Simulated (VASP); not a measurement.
Input of a VASP 6.6.1 run:

File POSCAR:

```
Pt
1.0
    5.0426246766      0.0000000000      0.0000000000
    0.0000000000      5.0426246766      0.0000000000
    0.0000000000      0.0000000000      5.0426246766
Pt
8
Direct
    0.5000000000      0.5000000000      0.5000000000
    0.0000000000      0.0000000000      0.0000000000
    0.2500000000      0.0000000000      0.5000000000
    0.5000000000      0.2500000000      0.0000000000
    0.5000000000      0.7500000000      0.0000000000
    0.7500000000      0.0000000000      0.5000000000
    0.0000000000      0.5000000000      0.7500000000
    0.0000000000      0.5000000000      0.2500000000
```

INCAR.step1

```
PREC     = Accurate       # precision mode
ENCUT    = 550            # plane-wave cutoff, eV
ISMEAR   = 0              # smearing method
SIGMA    = 0.1            # smearing width, eV
LREAL    = False          # projectors in reciprocal space
LASPH    = True           # aspherical terms in the spheres
NELM     = 120            # most SCF steps
GGA      = PE             # functional
ALGO     = Normal         # electronic algorithm
EDIFF    = 1E-5           # SCF threshold, eV
LWAVE    = True           # write WAVECAR
LCHARG   = False          # write CHGCAR
GGA_COMPAT= False        
IBRION   = 2              # ionic algorithm
ISIF     = 3              # what is computed and relaxed
EDIFFG   = -0.005         # ionic threshold
NELMIN   = 4            
NSW      = 100            # ionic steps
KPAR     = 4
```

File INCAR.step2:

```
PREC     = Accurate       # precision mode
ENCUT    = 550            # plane-wave cutoff, eV
EDIFF    = 1E-7           # SCF threshold, eV
ISMEAR   = 0              # smearing method
SIGMA    = 0.1            # smearing width, eV
LREAL    = False          # projectors in reciprocal space
LASPH    = True           # aspherical terms in the spheres
NELM     = 120            # most SCF steps
ALGO     = Normal         # electronic algorithm
ISIF     = 3              # what is computed and relaxed
LWAVE    = False          # write WAVECAR
LCHARG   = False          # write CHGCAR
METAGGA  = R2SCAN         # meta-GGA
LMIXTAU  = True         
IBRION   = 2              # ionic algorithm
NSW      = 100            # ionic steps
EDIFFG   = -0.01          # ionic threshold
ISTART   = 1            
GGA_COMPAT= False        
NELMIN   = 4            
KPAR     = 4
```

KPOINTS

```
regular mesh
0
Gamma
  8 8 8
```

Potentials or basis: VASP PAW PBE potentials, release 64 (Pt).

Launch:

```bash
$ cat potpaw_PBE.64/Pt/POTCAR > POTCAR
$ cp INCAR.step1 INCAR
$ mpirun -np 4 vasp_std > vasp.out
$ cp INCAR.step2 INCAR
$ mpirun -np 4 vasp_std > vasp.out
```

(1) Estimate the space group after relaxing (to 0.1 Å).

(2) What does it give for the relaxed cell?

Results:

(1) Pm-3n (No. 223).

(2) a = 5.028 Å, b = 5.028 Å, c = 5.028 Å, α = 90.00°, β = 90.00°, γ = 90.00°.

Timing: the r2SCAN cell relaxation behind this (8 atoms in its input) took 5.2 min on 4 MPI ranks of Intel Xeon 6975P-C (Granite Rapids). The host was shared, so the time is rough.
